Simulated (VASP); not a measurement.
Set up this calculation in VASP 6.6.1, as the native input.

```
Task                   : relaxation of cell and atoms
Functional             : PBE
Potentials or basis    : VASP PAW PBE potentials, release 64 (Li_sv, Hf_pv, Pb_d)
Cutoff                 : 600 eV
k mesh                 : 6 × 6 × 6
Occupations            : gaussian, width 0.1 eV
Spin                   : no spin polarisation
Dipole correction      : no
Further INCAR settings : ALGO = Fast; EDIFF = 1e-06; IBRION = 2; EDIFFG = -0.001; NSW = 80; ISIF = 3
```

The structure of Li3Hf3Pb lies in POSCAR:

```
Li3Hf3Pb
1.0
    5.0793532316      0.0000000000      0.0000000000
   -2.5396766158      4.3988489333      0.0000000000
    0.0000000000      0.0000000000      6.1012839788
Li Hf Pb
3 3 1
Direct
    0.5000000000      0.0000000000      0.8924877345
    0.0000000000      0.5000000000      0.8924877345
    0.5000000000      0.5000000000      0.8924877345
    0.3333333333      0.6666666667      0.4062229857
    0.6666666667      0.3333333333      0.4062229857
    0.0000000000      0.0000000000      0.6059292717
    0.0000000000      0.0000000000      0.1165229035
```

The input as run:

INCAR

```
SYSTEM = Li3Hf3Pb
PREC     = Accurate       ! precision mode
ENCUT    = 600            ! plane-wave cutoff, eV
EDIFF    = 1E-6           ! SCF threshold, eV
ISMEAR   = 0              ! smearing method
SIGMA    = 0.1            ! smearing width, eV
LREAL    = .FALSE.        ! projectors in reciprocal space
LASPH    = .TRUE.         ! aspherical terms in the spheres
NELM     = 80             ! most SCF steps
ALGO     = Fast           ! electronic algorithm
ISIF     = 3              ! what is computed and relaxed
LWAVE    = .FALSE.        ! write WAVECAR
LCHARG   = .FALSE.        ! write CHGCAR
GGA      = PE             ! functional
IBRION   = 2              ! ionic algorithm
NSW      = 80             ! ionic steps
EDIFFG   = -0.001         ! ionic threshold
```

KPOINTS

```
Automatic mesh
0
G
  6 6 6
  0 0 0
```

Potentials or basis: VASP PAW PBE potentials, release 64 (Li_sv, Hf_pv, Pb_d).

Run with:

```sh
$ cat potpaw_PBE.64/Li_sv/POTCAR potpaw_PBE.64/Hf_pv/POTCAR potpaw_PBE.64/Pb_d/POTCAR > POTCAR
$ mpirun -np 1 vasp_std > vasp.out
```

It gave:

The relaxed volume is 19.41 Å³/atom. The relaxed cell is a = 5.073 Å, b = 5.073 Å, c = 6.096 Å, α = 90.00°, β = 90.00°, γ = 120.00° and the space group after relaxing (to 0.1 Å) is P6mm (No. 183). The energy gained by relaxing is 0.0 meV/atom and the ionic steps are 19. The pressure after relaxing is 0.0 GPa and the band gap on the k mesh is zero (an odd number of electrons rules out a gap without spin polarisation).

Caveat: the cutoff is under 1.25 times the usual one of these potentials, so pressure, stress and relaxed cells hold a basis-set (Pulay) error; spin-orbit coupling is left out, which moves the levels of the heavy elements.

It took 14 min on 1 thread of AMD EPYC 9R45 96-Core Processor (Zen 5), with other jobs on the host, peak memory 0.37 GiB.
